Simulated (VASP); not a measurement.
WSe2, 6 atoms in the cell. Symmetry: Amm2, No. 38, orthorhombic system. The conventional cell has a = 12.788 Å, b = 3.279 Å, c = 5.679 Å, α = 90.00°, β = 90.00°, γ = 90.00°. W (site symmetry mm2) has 6 Se at 2.15 to 2.79 Å within 2.8 Å. W (site symmetry mm2) has 6 Se at 2.53 Å and 6 W at 3.28 Å within 3.3 Å. Within 3.4 Å of Se (site symmetry m) lie 3 W at 2.53 Å and 7 Se at 3.28 to 3.37 Å. Se (site symmetry m) has 3 W at 2.15 to 2.79 Å within 2.8 Å.  This cell differs from its parent crystal: atom 1 (W) moved by -0.000 Å along [1 0 0] and +0.560 Å along [1 2 0].

```yaml
Program: VASP 6.6.1
Task: single point
Functional: PBE
Dispersion: D3(BJ)
Potentials_or_basis: VASP PAW PBE potentials, release 64 (W_sv, Se)
Cutoff: 520 eV
k_mesh: 9 × 9 × 2
Occupations: gaussian, width 0.05 eV
Spin: no spin polarisation
Dipole_correction: no
Further_INCAR_settings: ALGO = Normal; EDIFF = 1e-06; NBANDS = 35
```

Potentials or basis: VASP PAW PBE potentials, release 64 (W_sv, Se).

Run with:

```bash
$ cat potpaw_PBE.64/W_sv/POTCAR potpaw_PBE.64/Se/POTCAR > POTCAR
$ mpirun -np 1 vasp_std > vasp.out
```

Hardware: 1 thread of Intel(R) Xeon(R) 6975P-C (Granite Rapids), on a shared host.

Question: Estimate the wall time of this run.

Answer: It took 76 s on 1 thread of Intel(R) Xeon(R) 6975P-C (Granite Rapids) (shared host), peak memory 0.33 GiB. Counts: scf iterations 15, k points 50.
